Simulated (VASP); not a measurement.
## HfB: elastic constants with PBEsol

Crystal: HfB.

```
Hf B
1.0
     0.00000    2.31000    2.31000
     2.31000    0.00000    2.31000
     2.31000    2.31000    0.00000
Hf B
1 1
Direct
  0.50000 0.50000 0.50000
  0.00000 0.00000 0.00000
```

```yaml
Program: VASP 6.6.1
Task: elastic constants
Functional: PBEsol
Potentials_or_basis: VASP PAW PBE potentials, release 64 (Hf_pv, B)
Cutoff: 600 eV
k_mesh: 8 × 8 × 8
Occupations: fermi-dirac, width 0.05 eV
Spin: no spin polarisation
Dipole_correction: no
Ions_in_elastic_constants: relaxed
Further_INCAR_settings: ALGO = Normal; EDIFF = 1e-08; IBRION = 6; POTIM = 0.015; NSW = 1; ISIF = 3
```

The elastic constants C11, C12, C44 are 617, 102, 32 GPa. The voigt bulk modulus is 273 GPa and the highest phonon frequency at Γ, LO-TO splitting left out is 534 cm⁻¹.

Phonon frequencies in cm⁻¹ (negative: imaginary):
| q point | frequencies |
| --- | --- |
| (0.000, 0.000, 0.000) | 0 0 0 534 534 534 |

Elastic tensor in Voigt notation (GPa, in the Cartesian axes of the cell as first typed):
```
617 102 102   0   0   0
102 617 102   0   0   0
102 102 617   0   0   0
  0   0   0  32   0   0
  0   0   0   0  32   0
  0   0   0   0   0  32
```

Clamped-ion elastic tensor (GPa):
```
617 102 102   0   0   0
102 617 102   0   0   0
102 102 617   0   0   0
  0   0   0  32   0   0
  0   0   0   0  32   0
  0   0   0   0   0  32
```

Wall time 7.6 min on 1 thread of AMD EPYC 7R43 64-Core Processor (Zen 3), on a shared host, peak memory 0.2 GiB.

On the elastic constants: the cell is under a pressure of 24.6 GPa, the mean of the first three numbers on OUTCAR's first "in kB" line. With IBRION = 6, VASP's tables follow a convention in which the nine constants of the upper-left block (C11, C12, …, C33) lack the cell's pressure, while stability, moduli and sound speeds follow from the slopes of stress against strain, which include it. So 24.6 GPa was added to those nine, and the others, such as C44, are unchanged. That makes C11 617 GPa in place of 592, and the Voigt bulk modulus 273 GPa in place of 249.

Caveat: the cell is under stress, which shifts elastic constants; the PAW data sets were made with another functional, which shifts forces and pressure a little.
